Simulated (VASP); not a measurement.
# MgSi7O16 (a cell with a defect) in VASP: notebook

Aim: see how the results for MgSi7O16 (a cell with a defect) move with the level of theory and the settings. Levels: PBE, LDA. Tasks: single point.

Everything below comes from runs of VASP 6.6.1. Logs are shortened: lines on timing, memory, paths and dates and some standing lists are left out, and cuts for length are marked.

### 1 The cell of the first run

The cell holds a defect, 24 atoms: a = 8.726 Å, b = 8.726 Å, c = 7.186 Å, α = 65.69°, β = 65.69°, γ = 48.63°.

### 2 Single point, PBE

INCAR reads:

```
  PREC = Accurate
  ENCUT = 520
  EDIFF = 1E-6
  ISMEAR = -1
  SIGMA = 0.01
  LREAL = F
  LASPH = T
  NELM = 120
  ALGO = Normal
  ISIF = 2
  LWAVE = F
  LCHARG = F
  GGA = PE
  NBANDS = 81
  GGA_COMPAT = F
```

KPOINTS reads:

```
Automatic mesh
0
Gamma
  1 1 1
  0.25 0.25 0.25
```

POSCAR reads:

```
MgSi7O16
1.0
    0.0000000000      5.0813926894      7.0944098913
    5.0813926894      0.0000000000      7.0944098913
    5.0813926894      5.0813926894      0.0000000000
Si Mg O
7 1 16
Direct
    0.2538921071      0.2484732272      0.4468827563
    0.7535259204      0.7439255667      0.9507054989
    0.0529242484      0.6899743614      0.1492099726
    0.5848918559      0.1601508215      0.6117126116
    0.4108930024      0.8401874063      0.3594670684
    0.9498838516      0.3072772939      0.8850121515
   -0.0034485492      0.0013952419      0.3077303893
    0.4996176989      0.4955777886      0.7951652023
    0.1338397103      0.2104370636      0.6844686296
    0.5684829643      0.7513421741      0.1462818109
    0.4457220202      0.3317445705      0.7514788784
    0.9410389271      0.8704946914      0.2750334004
    0.4532924916      0.2265584849      0.4494039005
    0.8873905404      0.7726894273      1.0189215836
    0.2085384257      0.8452014558      0.4006737812
    0.7542106302      0.3254855216      0.8884761319
    0.0394963360      0.1483323672      0.0972868466
    0.5271122821      0.6889971100      0.5517991409
    0.3367520216      0.0761739573      0.3272890309
    0.9007461603      0.5269628173      0.8729617979
    0.2675667996      0.6482084835      0.9994159900
    0.7979614674      0.1432560854      0.4754274856
    0.0937082502      0.4776311219      0.3202614996
    0.6475045067      0.9319817108      0.7584148018
```

Potentials or basis: VASP PAW PBE potentials, release 64 (Si, Mg, O).

The run is started by

```sh
cat potpaw_PBE.64/Si/POTCAR potpaw_PBE.64/Mg/POTCAR potpaw_PBE.64/O/POTCAR > POTCAR
mpirun -np 1 vasp_std > vasp.out
```

OUTCAR:

```text
PREC = Accurate
   ENCUT = 520
   EDIFF = 1E-6
   ISMEAR = -1
   LREAL = F
   LASPH = T
   NELM = 120
   ISIF = 2
   GGA = PE

 ion  position               nearest neighbor table
   1  0.254  0.248  0.447-  23 1.62  19 1.62   9 1.63  13 1.63   4 3.08   5 3.11   3 3.14   6 3.14

   2  0.754  0.744  0.951-  20 1.62  14 1.62  24 1.62  10 1.63   5 3.12   6 3.14   4 3.15
   3  0.053  0.690  0.149-  21 1.60  14 1.63  12 1.63  23 1.64   7 3.04   1 3.14   8 3.35
   4  0.585  0.160  0.612-  11 1.60  13 1.64  24 1.64  22 1.64   7 3.01   1 3.08   2 3.15   8 3.22

   5  0.411  0.840  0.359-  18 1.60  10 1.63  19 1.64  15 1.64   7 3.02   1 3.11   2 3.12   8 3.26

   6  0.950  0.307  0.885-  16 1.60  17 1.63   9 1.63  20 1.64   7 3.07   2 3.14   1 3.14   8 3.35

   7  0.997  0.001  0.308-  12 1.63  17 1.63  15 1.63  22 1.63   4 3.01   5 3.02   3 3.04   6 3.07

   8  0.500  0.496  0.795-  21 1.90  16 1.91  18 1.93  11 1.93   4 3.22   5 3.26   3 3.35   6 3.35

   9  0.134  0.210  0.684-   1 1.63   6 1.63
  10  0.568  0.751  0.146-   2 1.63   5 1.63
  11  0.446  0.332  0.751-   4 1.60   8 1.93
  12  0.941  0.870  0.275-   7 1.63   3 1.63
  13  0.453  0.227  0.449-   1 1.63   4 1.64
  14  0.887  0.773  0.019-   2 1.62   3 1.63
[... 8 lines left out ...]
  23  0.094  0.478  0.320-   1 1.62   3 1.64
  24  0.648  0.932  0.758-   2 1.62   4 1.64

  LATTYP: Found a body centered tetragonal cell.
 ALAT       =     7.1861744571
 C/A-ratio  =     1.9744608021

  Lattice vectors:

 A1 = (  -5.0813926894,   0.0000000000,   7.0944098913)
 A2 = (   5.0813926894,   0.0000000000,   7.0944098913)
 A3 = (   0.0000000000,   5.0813926894,  -7.0944098913)

Analysis of symmetry for initial positions (statically):
=====================================================================
 Subroutine PRICEL returns:
 Original cell was already a primitive cell.

 Routine SETGRP: Setting up the symmetry group for a
 body centered tetragonal supercell.

 Subroutine GETGRP returns: Found  1 space group operations
 (whereof  1 operations were pure point group operations)
 out of a pool of 16 trial point group operations.

The static configuration has the point symmetry C_1 .

Analysis of symmetry for dynamics (positions and initial velocities):
=====================================================================
 Subroutine PRICEL returns:
 Original cell was already a primitive cell.

 Routine SETGRP: Setting up the symmetry group for a
 body centered tetragonal supercell.

 Subroutine GETGRP returns: Found  1 space group operations
 (whereof  1 operations were pure point group operations)
 out of a pool of 16 trial point group operations.

The dynamic configuration has the point symmetry C_1 .

 Subroutine INISYM returns: Found  1 space group operations
 (whereof  1 operations are pure point group operations),
 and found     1 'primitive' translations

----------------------------------------------------------------------------------------

                                     Primitive cell

  volume of cell :     366.3632

  direct lattice vectors                    reciprocal lattice vectors
     0.000000000  5.081392689  7.094409891    -0.098398221  0.098398221  0.070478025
     5.081392689  0.000000000  7.094409891     0.098398221 -0.098398221  0.070478025
     5.081392689  5.081392689  0.000000000     0.098398221  0.098398221 -0.070478025

  length of vectors
     8.726465686  8.726465686  7.186174457     0.155985806  0.155985806  0.155985806

  position of ions in fractional coordinates (direct lattice)
     0.253892107  0.248473227  0.446882756
     0.753525920  0.743925567  0.950705499
     0.052924248  0.689974361  0.149209973
     0.584891856  0.160150821  0.611712612
     0.410893002  0.840187406  0.359467068
     0.949883852  0.307277294  0.885012151
[... 16 lines left out ...]
     0.093708250  0.477631122  0.320261500
     0.647504507  0.931981711  0.758414802

  ion indices of the primitive-cell ions
   primitive index   ion index
                 1           1
                 2           2
                 3           3
                 4           4
                 5           5
                 6           6
[... 16 lines left out ...]
                23          23
                24          24

----------------------------------------------------------------------------------------

 KPOINTS: Automatic mesh

Automatic generation of k-mesh.
 Grid dimensions read from file:
 generate k-points for:    1    1    1

 Generating k-lattice:

  Cartesian coordinates                     Fractional coordinates (reciprocal lattice)
    -0.098398221  0.098398221  0.070478025     1.000000000  0.000000000  0.000000000
     0.098398221 -0.098398221  0.070478025     0.000000000  1.000000000  0.000000000
     0.098398221  0.098398221 -0.070478025    -0.000000000 -0.000000000  1.000000000

  Length of vectors
     0.155985806  0.155985806  0.155985806

  Shift w.r.t. Gamma in fractional coordinates (k-lattice)
     0.250000000  0.250000000  0.250000000

 Subroutine IBZKPT returns following result:
 ===========================================

 Found      4 irreducible k-points:

 Following reciprocal coordinates:
            Coordinates               Weight
  0.250000  0.250000  0.250000      2.000000
  0.250000  0.000000  0.000000      2.000000
  0.000000  0.000000 -0.250000      2.000000
  0.000000  0.250000  0.000000      2.000000
   k-points           NKPTS =      4   k-points in BZ     NKDIM =      4   number of bands    NBANDS=     81
   number of dos      NEDOS =    301   number of ions     NIONS =     24
   total plane-waves  NPLWV = 264600
   dimension x,y,z NGX =    70 NGY =   70 NGZ =   54
   dimension x,y,z NGXF=   140 NGYF=  140 NGZF=  108
   ions per type =               7   1  16
   NGX,Y,Z   is equivalent  to a cutoff of  13.34, 13.34, 12.49 a.u.
   NGXF,Y,Z  is equivalent  to a cutoff of  26.67, 26.67, 24.98 a.u.
 SYSTEM =  unknown system
   PREC   = accura    normal or accurate (medium, high low for compatibility)
   ISTART =      0    job   : 0-new  1-cont  2-samecut
   ICHARG =      2    charge: 1-file 2-atom 10-const
   ISPIN  =      1    spin polarized calculation?
   LNONCOLLINEAR =      F non collinear calculations
   LSORBIT =      F    spin-orbit coupling
   LASPH  =      T    aspherical Exc in radial PAW
   ENCUT  =  520.0 eV  38.22 Ry    6.18 a.u.  16.23 16.23 13.36*2*pi/ulx,y,z
   NELM   =    120;   NELMIN=  2; NELMDL= -5     # of ELM steps
   EDIFF  = 0.1E-05   stopping-criterion for ELM
   LREAL  =      F    real-space projection
   EDIFFG = 0.1E-04   stopping-criterion for IOM
   NSW    =      0    number of steps for IOM
   IBRION =     -1    ionic relax: 0-MD 1-quasi-New 2-CG
   NFREE  =      0    steps in history (QN), initial steepest desc. (CG)
   ISIF   =      2    stress and relaxation
   ISYM   =      2    0-nonsym 1-usesym 2-fastsym
   POTIM  = 0.5000    time-step for ionic-motion
   TEBEG  =    0.0;   TEEND  =   0.0 temperature during run
   PSTRESS=    0.0 pullay stress
   NELECT =     126.0000    total number of electrons
   NUPDOWN=      -1.0000    fix difference up-down
   EMIN   =  10.00;   EMAX   =-10.00  energy-range for DOS
   EFERMI =   0.00;   METHOD = LEGACY
   ISMEAR =    -1;   SIGMA  =   0.01  broadening in eV -4-tet -1-fermi 0-gaus
   EFERMI_NEDOS =   21; number of points for ismear=-14 and -15
   IALGO  =     38    algorithm
   IMIX   =      4    mixing-type and parameters
     AMIX     =   0.40;   BMIX     =  1.00
     AMIX_MAG =   1.60;   BMIX_MAG =  1.00
  volume/ion in A,a.u.               =      15.27       103.01
  Fermi-wavevector in a.u.,A,eV,Ry     =   1.146994  2.167504 17.899755  1.315595
  Thomas-Fermi vector in A             =   2.283676
   LORBIT       =      0    0 simple, 1 ext, 2 COOP (PROOUT), +10 PAW based schemes
   GGA     = PE    functional components
   LHFCALC =     F    Hartree Fock is set to
   AEXX    =    0.0000 exact exchange contribution
   IVDW    =     0    specifies the selected vdW correction
   LEPSILON=     F    determine dielectric tensor
   LRPA    =     F    only Hartree local field effects (RPA)
 non-spin polarized calculation
  energy-cutoff  :      520.00
  volume of cell :      366.36
 maximum number of plane-waves:      9873
 NGX is ok and might be reduce to    70

 number of electron     126.0000007 magnetization

 Free energy of the ion-electron system (eV)
  ---------------------------------------------------
  ext. energy  EPLUGINS =         0.00000000
  ---------------------------------------------------
  free energy    TOTEN  =      -179.28433932 eV

  energy without entropy =     -179.28072550  energy(sigma->0) =     -179.28253241

 E-fermi :  -0.6027     XC(G=0):  -8.1416

 val. band max:       -0.6400860025   @ k =   0.2500   0.2500   0.2500
 cond. band min:      -0.5694390168   @ k =   0.2500   0.0000   0.0000
 fundamental gap:      0.0706469857
 Fermi energy:        -0.6027300940

 k-point     1 :       0.2500    0.2500    0.2500
  band No.  band energies     occupation
      1     -19.8642      2.00000
      2     -19.4177      2.00000
      3     -19.3014      2.00000
      4     -19.0162      2.00000
      5     -18.8677      2.00000
      6     -18.7961      2.00000
[... 67 lines left out ...]
     74       9.0524      0.00000
     75       9.1183      0.00000

 k-point     2 :       0.2500    0.0000    0.0000
  band No.  band energies     occupation
      1     -19.8625      2.00000
      2     -19.4155      2.00000
      3     -19.3123      2.00000
      4     -19.0152      2.00000
      5     -18.8649      2.00000
      6     -18.7888      2.00000
[... 67 lines left out ...]
     74       9.0466      0.00000
     75       9.1187      0.00000

 k-point     3 :       0.0000    0.0000   -0.2500
  band No.  band energies     occupation
      1     -19.8640      2.00000
      2     -19.4190      2.00000
      3     -19.3016      2.00000
      4     -19.0175      2.00000
      5     -18.8581      2.00000
      6     -18.8011      2.00000
[... 67 lines left out ...]
     74       9.0403      0.00000
     75       9.1223      0.00000

 k-point     4 :       0.0000    0.2500    0.0000
  band No.  band energies     occupation
      1     -19.8657      2.00000
      2     -19.4175      2.00000
      3     -19.2894      2.00000
      4     -19.0348      2.00000
      5     -18.8730      2.00000
      6     -18.7841      2.00000
[... 67 lines left out ...]
     74       8.9804      0.00000
     75       9.0687      0.00000
 [bands above 75 left out]

------------------------ aborting loop because EDIFF is reached ----------------------------------------

  FORCE on cell =-STRESS in cart. coord.  units (eV):
  Direction    XX          YY          ZZ          XY          YZ          ZX
  --------------------------------------------------------------------------------------
  -------------------------------------------------------------------------------------
  Total        4.2134967      4.2386226      2.0613496     -0.0342711      0.0462046     -0.1039647
  in kB       18.4264407     18.5363211      9.0146829     -0.1498743      0.2020617     -0.4546581
  external PRESSURE =      15.3258149 kB  Pullay stress =       0.0000000 kB

 VOLUME and BASIS-vectors are now :
 -----------------------------------------------------------------------------
  energy-cutoff  :      520.00
  volume of cell :      366.36
      direct lattice vectors                 reciprocal lattice vectors
     0.000000000  5.081392689  7.094409891    -0.098398221  0.098398221  0.070478025
     5.081392689  0.000000000  7.094409891     0.098398221 -0.098398221  0.070478025
     5.081392689  5.081392689  0.000000000     0.098398221  0.098398221 -0.070478025

 POSITION                                       TOTAL-FORCE (eV/Angst)
 -----------------------------------------------------------------------------------
      3.53338      3.56091      3.56399         0.014699     -0.092312     -0.000856
      8.61109      8.65987     10.62353         0.068296     -0.052825     -0.011921
      4.26423      1.02712      5.27043        -0.009044      0.054903     -0.066146
      3.92214      6.08042      5.28564        -0.102474      0.029647      0.004036
      6.09592      3.91450      8.87568        -0.039808     -0.090026     -0.031696
      6.05849      9.32383      8.91882        -0.109977      0.075562      0.034960
[... 16 lines left out ...]
      4.05441      2.10354      4.05332         0.008641      0.009371      0.006779
      8.58957      7.14403     11.20552         0.019910     -0.007599      0.015464
 -----------------------------------------------------------------------------------
    total drift:                                0.000706      0.001200     -0.000549

  FREE ENERGIE OF THE ION-ELECTRON SYSTEM (eV)
  ---------------------------------------------------
  free  energy   TOTEN  =      -179.2843393193 eV

  energy  without entropy=     -179.2807254976  energy(sigma->0) =     -179.28253241
```

It took 8.1 min on 1 thread of Intel Xeon 8481C, shared host; peak memory 0.64 GiB.

Results:

| Quantity | Value |
| --- | --- |
| Free energy | -179.2843 eV |
| Pressure | 1.5 GPa |
| Largest force | 0.138 eV/Å |
| Band gap on the k mesh | 0.07 eV |

Forces in eV/Å, atoms in the order of the input:
```
Si   0.015 -0.092 -0.001
Si   0.068 -0.053 -0.012
Si  -0.009  0.055 -0.066
Si  -0.102  0.030  0.004
Si  -0.040 -0.090 -0.032
Si  -0.110  0.076  0.035
Si   0.074  0.072  0.046
Mg   0.028  0.007  0.008
O    0.042  0.033  0.019
O    0.001  0.010  0.033
O    0.105  0.033  0.072
O   -0.026  0.001  0.007
O    0.006  0.006 -0.020
O   -0.032  0.001 -0.006
O    0.030 -0.003 -0.003
O    0.070 -0.097 -0.057
O   -0.025 -0.046  0.007
O   -0.018  0.108 -0.066
O   -0.009 -0.002  0.002
O   -0.026 -0.004 -0.024
O   -0.062 -0.025  0.064
O   -0.010 -0.022 -0.035
O    0.009  0.009  0.007
O    0.020 -0.008  0.015
```

[end of part 1 of 2]
